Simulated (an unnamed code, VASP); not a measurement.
**Mg2C3: VASP beside the unnamed code**

Contents of POSCAR:

```
Mg2C3
1.0
    2.4155000000     -2.3500000000      0.0000000000
    2.4155000000      2.3500000000      0.0000000000
   -1.2270700000      0.0000000000      4.8332800000
Mg C
2 3
Direct
    0.8096247298      0.8096247298      0.1994263455
    0.1903752702      0.1903752702      0.8005736545
    0.3000558351      0.3000558351      0.2630970080
    0.6999441649      0.6999441649      0.7369029920
    0.5000000000      0.5000000000      0.5000000000
```

INCAR.step1

```
SYSTEM = Mg2C3
PREC = Accurate
ENCUT = 680
ISMEAR = -1
SIGMA = 0.05
LREAL = .FALSE.
LASPH = .TRUE.
NELM = 120
NBANDS = 24
GGA = PE
ALGO = Normal
EDIFF = 1E-5
LWAVE = .TRUE.
LCHARG = .FALSE.
GGA_COMPAT = .FALSE.
```

Contents of INCAR.step2:

```
SYSTEM = Mg2C3
PREC = Accurate
ENCUT = 680
EDIFF = 1E-8
ISMEAR = -1
SIGMA = 0.05
LREAL = .FALSE.
LASPH = .TRUE.
NELM = 120
ALGO = Normal
ISIF = 2
LWAVE = .FALSE.
LCHARG = .FALSE.
METAGGA = R2SCAN
LMIXTAU = .TRUE.
LEFG = .TRUE.
NBANDS = 24
ISTART = 1
GGA_COMPAT = .FALSE.
```

File KPOINTS:

```
regular mesh
0
G
  9 9 6
  0 0 0
```

Input for the unnamed code:

```yaml
crystal:
  lattice:
    - [2.4155, -2.35, 0.0]
    - [2.4155, 2.35, 0.0]
    - [-1.22707, 0.0, 4.83328]
  atoms:
    - { symbol: Mg, position: [0.8096247298, 0.8096247298, 0.1994263455] }
    - { symbol: Mg, position: [0.1903752702, 0.1903752702, 0.8005736545] }
    - { symbol: C, position: [0.3000558351, 0.3000558351, 0.263097008] }
    - { symbol: C, position: [0.6999441649, 0.6999441649, 0.736902992] }
    - { symbol: C, position: [0.5, 0.5, 0.5] }
kpoints:
  mp_grid: { grid: [9, 9, 6] }
scf:
  occupations: { method: fermi_dirac, width: 0.05 }
hamiltonian:
  xc: r2scan
  pseudopotentials: { kind: paw }
output:
  forces: true
  stress: true
  populations: true
  efg: { quadrupole_moments_barn: { Mg: 0.1994 }, contact_densities: true }
  write_density: true
  write_potential: true
  elf: true
  volumetric_format: npy
```

Alike in both runs: task electric field gradients; functional r2SCAN; k mesh 9 × 9 × 6; occupations fermi-dirac, width 0.05 eV; no spin polarisation.

|  | VASP | unnamed code |
| --- | --- | --- |
| version | VASP 6.6.1 | unnamed code |
| potentials or method | VASP PAW PBE potentials, release 64 (Mg_sv, C) | plane-wave PAW, scalar-relativistic |
| plane-wave cutoff (eV) | 680 | 500 |
| valence electrons in the cell | 32 | 32 |

VASP gave:

| Property | Result |
| --- | --- |
| gap on the k mesh at the Fermi level (eV) | 2.15 |
| rms of the force components (eV/Å) | 0.100 |
| size of Vzz on the site where it differs most (V/Å²) | 59.5 |

Question: Estimate the unnamed code's values.

Answer: gap on the k mesh at the Fermi level (eV): 2.15; rms of the force components (eV/Å): 0.124; size of Vzz on the site where it differs most (V/Å²): 45.9.

VASP's potentials were made for PBE, not for r2SCAN. Atom by atom the forces differ by 0.026 eV/Å (rms over components).

Cost of the runs:

- unnamed code: 29 s of wall time on 1 thread of an Arm Neoverse V2, started by `dft run input.yaml --threads 1 --pin off --max-ram 3072MiB --backend cpu --events-out ev --progress --plain --runs-dir out`.

Each time is that of a single run on a shared host, so it is rough. A run may also have computed things that aren't shown. The unnamed code was a development build.
